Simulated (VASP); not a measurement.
# LiPr3N2 (P4mm) in VASP: single point with PBE

Aim: the single point of LiPr3N2 with PBE.

All numbers are computed with VASP 6.6.1; they aren't measurements. Logs are shortened: lines on timing, memory, paths and dates and some standing lists are left out, and cuts for length are marked.

## Step 1: The cell of the first run

The structure is tetragonal, space group P4mm (No. 99). The conventional cell has a = 3.309 Å, b = 3.309 Å, c = 12.872 Å, α = 90.00°, β = 90.00°, γ = 90.00°. Within 4.0 Å of Li (site symmetry 4mm) lie 5 Pr at 3.05 to 3.67 Å and 4 Li at 3.31 Å and 4 N at 3.33 Å. Within 3.4 Å of Pr (site symmetry 4mm) lie 4 N at 2.54 Å and 5 Pr at 3.16 to 3.31 Å. Pr (site symmetry 4mm) has 5 Pr at 3.16 to 3.31 Å and 4 N at 3.19 Å and 4 Li at 3.67 Å within 4.2 Å. Pr (site symmetry 4mm) has 4 N at 2.44 Å and 1 Li at 3.05 Å and 4 Pr at 3.31 Å within 3.4 Å. Within 3.4 Å of N (site symmetry 4mm) lie 4 Pr at 2.44 Å and 4 N at 3.31 Å and 4 Li at 3.33 Å. Within 3.4 Å of N (site symmetry 4mm) lie 8 Pr at 2.54 to 3.19 Å and 4 N at 3.31 Å.

The cell was generated, and may not be a known phase.

## Step 2: Single point, PBE

INCAR reads:

```
SYSTEM = LiPr3N2
PREC = Accurate
ENCUT = 750
EDIFF = 1E-6
ISMEAR = 0
SIGMA = 0.2
LREAL = .FALSE.
LASPH = .TRUE.
NELM = 200
ALGO = Normal
ISIF = 2
LWAVE = .FALSE.
LCHARG = .FALSE.
GGA = PE
NBANDS = 32
GGA_COMPAT = .FALSE.
LMAXMIX = 6
```

KPOINTS reads:

```
regular mesh
0
G
  5 5 2
  0 0 0
```

POSCAR reads:

```
LiPr3N2
1.0
    3.3089645903      0.0000000000      0.0000000000
    0.0000000000      3.3089645903      0.0000000000
    0.0000000000      0.0000000000     12.8718258989
Li Pr N
1 3 2
Direct
    0.5000000000      0.5000000000      0.1413800333
    0.0000000000      0.0000000000      0.6062937476
    0.0000000000      0.0000000000      0.3610109250
    0.5000000000      0.5000000000      0.9045996277
    0.0000000000      0.0000000000     -0.0428068920
    0.5000000000      0.5000000000      0.5295215183
```

Potentials or basis: VASP PAW PBE potentials, release 64 (Li_sv, Pr_3, N), 4f in core.

Launch:

```bash
cat potpaw_PBE.64/Li_sv/POTCAR potpaw_PBE.64/Pr_3/POTCAR potpaw_PBE.64/N/POTCAR > POTCAR
mpirun -np 1 vasp_std > vasp.out
```

OUTCAR:

```text
SYSTEM = LiPr3N2
   PREC = Accurate
   ENCUT = 750
   EDIFF = 1E-6
   ISMEAR = 0
   LREAL = .FALSE.
   LASPH = .TRUE.
   NELM = 200
   ISIF = 2
   GGA = PE

 ion  position               nearest neighbor table
   1  0.500  0.500  0.141-   4 3.05
   2  0.000  0.000  0.606-   6 2.54   6 2.54   6 2.54   6 2.54   3 3.16
   3  0.000  0.000  0.361-   2 3.16
   4  0.500  0.500  0.905-   5 2.44   5 2.44   5 2.44   5 2.44   1 3.05
   5  0.000  0.000  0.957-   4 2.44   4 2.44   4 2.44   4 2.44
   6  0.500  0.500  0.530-   2 2.54   2 2.54   2 2.54   2 2.54

  LATTYP: Found a simple tetragonal cell.
 ALAT       =     3.3089645903
 C/A-ratio  =     3.8899859904

  Lattice vectors:

 A1 = (   3.3089645903,   0.0000000000,   0.0000000000)
 A2 = (   0.0000000000,   3.3089645903,   0.0000000000)
 A3 = (   0.0000000000,   0.0000000000,  12.8718258989)

Analysis of symmetry for initial positions (statically):
=====================================================================
 Subroutine PRICEL returns:
 Original cell was already a primitive cell.

 Routine SETGRP: Setting up the symmetry group for a
 simple tetragonal supercell.

 Subroutine GETGRP returns: Found  8 space group operations
 (whereof  8 operations were pure point group operations)
 out of a pool of 16 trial point group operations.

The static configuration has the point symmetry C_4v.

Analysis of symmetry for dynamics (positions and initial velocities):
=====================================================================
 Subroutine PRICEL returns:
 Original cell was already a primitive cell.

 Routine SETGRP: Setting up the symmetry group for a
 simple tetragonal supercell.

 Subroutine GETGRP returns: Found  8 space group operations
 (whereof  8 operations were pure point group operations)
 out of a pool of 16 trial point group operations.

The dynamic configuration has the point symmetry C_4v.

 Subroutine INISYM returns: Found  8 space group operations
 (whereof  8 operations are pure point group operations),
 and found     1 'primitive' translations

----------------------------------------------------------------------------------------

                                     Primitive cell

  volume of cell :     140.9368

  direct lattice vectors                    reciprocal lattice vectors
     3.308964590  0.000000000  0.000000000     0.302209339  0.000000000  0.000000000
     0.000000000  3.308964590  0.000000000     0.000000000  0.302209339  0.000000000
     0.000000000  0.000000000 12.871825899     0.000000000  0.000000000  0.077689056

  length of vectors
     3.308964590  3.308964590 12.871825899     0.302209339  0.302209339  0.077689056

  position of ions in fractional coordinates (direct lattice)
     0.500000000  0.500000000  0.141380033
     0.000000000  0.000000000  0.606293748
     0.000000000  0.000000000  0.361010925
     0.500000000  0.500000000  0.904599628
     0.000000000  0.000000000  0.957193108
     0.500000000  0.500000000  0.529521518

  ion indices of the primitive-cell ions
   primitive index   ion index
                 1           1
                 2           2
                 3           3
                 4           4
                 5           5
                 6           6

----------------------------------------------------------------------------------------

 KPOINTS: regular mesh

Automatic generation of k-mesh.
 Grid dimensions read from file:
 generate k-points for:    5    5    2

 Generating k-lattice:

  Cartesian coordinates                     Fractional coordinates (reciprocal lattice)
     0.060441868  0.000000000  0.000000000     0.200000000  0.000000000  0.000000000
     0.000000000  0.060441868  0.000000000     0.000000000  0.200000000  0.000000000
     0.000000000  0.000000000  0.038844528     0.000000000  0.000000000  0.500000000

  Length of vectors
     0.060441868  0.060441868  0.038844528

  Shift w.r.t. Gamma in fractional coordinates (k-lattice)
     0.000000000  0.000000000  0.000000000

 Subroutine IBZKPT returns following result:
 ===========================================

 Found     12 irreducible k-points:

 Following reciprocal coordinates:
            Coordinates               Weight
  0.000000  0.000000  0.000000      1.000000
  0.200000  0.000000  0.000000      4.000000
  0.400000  0.000000  0.000000      4.000000
  0.200000  0.200000  0.000000      4.000000
  0.400000  0.200000  0.000000      8.000000
  0.400000  0.400000  0.000000      4.000000
  0.000000  0.000000  0.500000      1.000000
  0.200000  0.000000  0.500000      4.000000
  0.400000  0.000000  0.500000      4.000000
  0.200000  0.200000  0.500000      4.000000
  0.400000  0.200000  0.500000      8.000000
  0.400000  0.400000  0.500000      4.000000
   k-points           NKPTS =     12   k-points in BZ     NKDIM =     12   number of bands    NBANDS=     32
   number of dos      NEDOS =    301   number of ions     NIONS =      6
   total plane-waves  NPLWV = 108000
   dimension x,y,z NGX =    30 NGY =   30 NGZ =  120
   dimension x,y,z NGXF=    60 NGYF=   60 NGZF=  240
   ions per type =               1   3   2
   NGX,Y,Z   is equivalent  to a cutoff of  15.07, 15.07, 15.50 a.u.
   NGXF,Y,Z  is equivalent  to a cutoff of  30.14, 30.14, 31.00 a.u.
 SYSTEM =  LiPr3N2
   PREC   = accura    normal or accurate (medium, high low for compatibility)
   ISTART =      0    job   : 0-new  1-cont  2-samecut
   ICHARG =      2    charge: 1-file 2-atom 10-const
   ISPIN  =      1    spin polarized calculation?
   LNONCOLLINEAR =      F non collinear calculations
   LSORBIT =      F    spin-orbit coupling
   LASPH  =      T    aspherical Exc in radial PAW
   ENCUT  =  750.0 eV  55.12 Ry    7.42 a.u.   7.39  7.39 28.74*2*pi/ulx,y,z
   NELM   =    200;   NELMIN=  2; NELMDL= -5     # of ELM steps
   EDIFF  = 0.1E-05   stopping-criterion for ELM
   LREAL  =      F    real-space projection
   EDIFFG = 0.1E-04   stopping-criterion for IOM
   NSW    =      0    number of steps for IOM
   IBRION =     -1    ionic relax: 0-MD 1-quasi-New 2-CG
   NFREE  =      0    steps in history (QN), initial steepest desc. (CG)
   ISIF   =      2    stress and relaxation
   ISYM   =      2    0-nonsym 1-usesym 2-fastsym
   POTIM  = 0.5000    time-step for ionic-motion
   TEBEG  =    0.0;   TEEND  =   0.0 temperature during run
   PSTRESS=    0.0 pullay stress
   NELECT =      46.0000    total number of electrons
   NUPDOWN=      -1.0000    fix difference up-down
   EMIN   =  10.00;   EMAX   =-10.00  energy-range for DOS
   EFERMI =   0.00;   METHOD = LEGACY
   ISMEAR =     0;   SIGMA  =   0.20  broadening in eV -4-tet -1-fermi 0-gaus
   EFERMI_NEDOS =   21; number of points for ismear=-14 and -15
   IALGO  =     38    algorithm
   IMIX   =      4    mixing-type and parameters
     AMIX     =   0.40;   BMIX     =  1.00
     AMIX_MAG =   1.60;   BMIX_MAG =  1.00
  volume/ion in A,a.u.               =      23.49       158.51
  Fermi-wavevector in a.u.,A,eV,Ry     =   1.127161  2.130026 17.286094  1.270492
  Thomas-Fermi vector in A             =   2.263846
   LORBIT       =      0    0 simple, 1 ext, 2 COOP (PROOUT), +10 PAW based schemes
   GGA     = PE    functional components
   LHFCALC =     F    Hartree Fock is set to
   AEXX    =    0.0000 exact exchange contribution
   IVDW    =     0    specifies the selected vdW correction
   LEPSILON=     F    determine dielectric tensor
   LRPA    =     F    only Hartree local field effects (RPA)
 non-spin polarized calculation
 Gauss-broadening in eV      SIGMA  =   0.20
  energy-cutoff  :      750.00
  volume of cell :      140.94
 maximum number of plane-waves:      6633
 NGX is ok and might be reduce to    30
   NGX = 15   NGY = 15   NGZ = 57

 number of electron      45.9999998 magnetization

 Free energy of the ion-electron system (eV)
  ---------------------------------------------------
  ext. energy  EPLUGINS =         0.00000000
  ---------------------------------------------------
  free energy    TOTEN  =       -34.29047012 eV

  energy without entropy =      -34.22893457  energy(sigma->0) =      -34.25970235

 E-fermi :   3.0489     XC(G=0):  -9.3486

 val. band max:        3.0038848176   @ k =   0.4000   0.0000   0.0000
 cond. band min:       3.0625513738   @ k =   0.4000   0.2000   0.0000
 fundamental gap:      0.0586665563
 Fermi energy:         3.0488912658

 k-point     1 :       0.0000    0.0000    0.0000
  band No.  band energies     occupation
      1     -43.9381      2.00000
      2     -33.8361      2.00000
      3     -33.3850      2.00000
      4     -32.3149      2.00000
      5     -16.3688      2.00000
      6     -15.2044      2.00000
[... 24 lines left out ...]
     31       7.0904      0.00000
     32       7.9908      0.00000

 k-point     2 :       0.2000    0.0000    0.0000
  band No.  band energies     occupation
      1     -43.9373      2.00000
      2     -33.7815      2.00000
      3     -33.3262      2.00000
      4     -32.2524      2.00000
      5     -16.2789      2.00000
      6     -15.6012      2.00000
[... 24 lines left out ...]
     31       6.6388      0.00000
     32       7.5370      0.00000

 k-point     3 :       0.4000    0.0000    0.0000
  band No.  band energies     occupation
      1     -43.9360      2.00000
      2     -33.6912      2.00000
      3     -33.2286      2.00000
      4     -32.1485      2.00000
      5     -16.4853      2.00000
      6     -16.2220      2.00000
[... 24 lines left out ...]
     31       6.7600      0.00000
     32       6.8697      0.00000

 k-point     4 :       0.2000    0.2000    0.0000
  band No.  band energies     occupation
      1     -43.9365      2.00000
      2     -33.7276      2.00000
      3     -33.2687      2.00000
      4     -32.1916      2.00000
      5     -16.1904      2.00000
      6     -15.5733      2.00000
[... 234 lines left out ...]
     31       6.2878      0.00000
     32       6.4489      0.00000

 k-point    11 :       0.4000    0.2000    0.5000
  band No.  band energies     occupation
      1     -43.9353      2.00000
      2     -33.6382      2.00000
      3     -33.1732      2.00000
      4     -32.0906      2.00000
      5     -16.3567      2.00000
      6     -16.1125      2.00000
[... 24 lines left out ...]
     31       6.5455      0.00000
     32       6.6198      0.00000

 k-point    12 :       0.4000    0.4000    0.5000
  band No.  band energies     occupation
      1     -43.9341      2.00000
      2     -33.5507      2.00000
      3     -33.0815      2.00000
      4     -31.9945      2.00000
      5     -16.1874      2.00000
      6     -16.1598      2.00000
[... 24 lines left out ...]
     31       7.2114      0.00000
     32       7.5669      0.00000

------------------------ aborting loop because EDIFF is reached ----------------------------------------

  FORCE on cell =-STRESS in cart. coord.  units (eV):
  Direction    XX          YY          ZZ          XY          YZ          ZX
  --------------------------------------------------------------------------------------
  -------------------------------------------------------------------------------------
  Total       -0.1840538     -0.1840538     -0.2182010      0.0000000     -0.0000000      0.0000000
  in kB       -2.0923342     -2.0923342     -2.4805212      0.0000000     -0.0000000      0.0000000
  external PRESSURE =      -2.2217299 kB  Pullay stress =       0.0000000 kB

 VOLUME and BASIS-vectors are now :
 -----------------------------------------------------------------------------
  energy-cutoff  :      750.00
  volume of cell :      140.94
      direct lattice vectors                 reciprocal lattice vectors
     3.308964590  0.000000000  0.000000000     0.302209339  0.000000000  0.000000000
     0.000000000  3.308964590  0.000000000     0.000000000  0.302209339  0.000000000
     0.000000000  0.000000000 12.871825899     0.000000000  0.000000000  0.077689056

 POSITION                                       TOTAL-FORCE (eV/Angst)
 -----------------------------------------------------------------------------------
      1.65448      1.65448      1.81982         0.000000     -0.000000     -0.002049
      0.00000      0.00000      7.80411         0.000000     -0.000000     -0.048638
      0.00000      0.00000      4.64687        -0.000000     -0.000000      0.033868
      1.65448      1.65448     11.64385         0.000000      0.000000      0.027941
      0.00000      0.00000     12.32082         0.000000     -0.000000     -0.015390
      1.65448      1.65448      6.81591         0.000000     -0.000000      0.004267
 -----------------------------------------------------------------------------------
    total drift:                                0.000000      0.000000      0.000288

  FREE ENERGIE OF THE ION-ELECTRON SYSTEM (eV)
  ---------------------------------------------------
  free  energy   TOTEN  =       -34.2904701247 eV

  energy  without entropy=      -34.2289345705  energy(sigma->0) =      -34.25970235
```

Run time: 67 s. Hardware: 1 thread of Intel Xeon 6975P-C (Granite Rapids), shared host; peak memory 0.36 GiB.

Results:

* Free energy: -34.2905 eV
* Pressure: -0.2 GPa
* Largest force: 0.049 eV/Å
* Band gap on the k mesh: zero (bands 23 and 24 overlap by 1.16 eV)

Forces in eV/Å, atoms in the order of the input:
```
Li   0.000  0.000 -0.002
Pr   0.000  0.000 -0.049
Pr   0.000  0.000  0.034
Pr   0.000  0.000  0.028
N    0.000  0.000 -0.015
N    0.000  0.000  0.004
```

Levels at points of the mesh, in eV from the Fermi level:
| k point | band 20 | band 21 | band 22 | band 23 | band 24 | band 25 | band 26 | band 27 |
| --- | --- | --- | --- | --- | --- | --- | --- | --- |
| (0.00, 0.00, 0.00) | -1.39 | -1.38 | -1.15 | -0.57 | -0.50 | -0.13 | -0.13 | 0.23 |
| (0.00, 0.00, 0.50) | -1.39 | -1.39 | -1.15 | -0.67 | -0.57 | -0.13 | -0.13 | 0.24 |

Caveat: the k points lie up to 0.38 Å⁻¹ apart, too coarse for converged energies and pressures of a metal; spin-orbit coupling is left out, which moves the levels of the heavy elements; the 4f electrons are frozen in the core, so they carry no moment and show no levels; the run has no spin polarisation.

The gap in the log of VASP goes by the Fermi energy; the results here count the filled bands.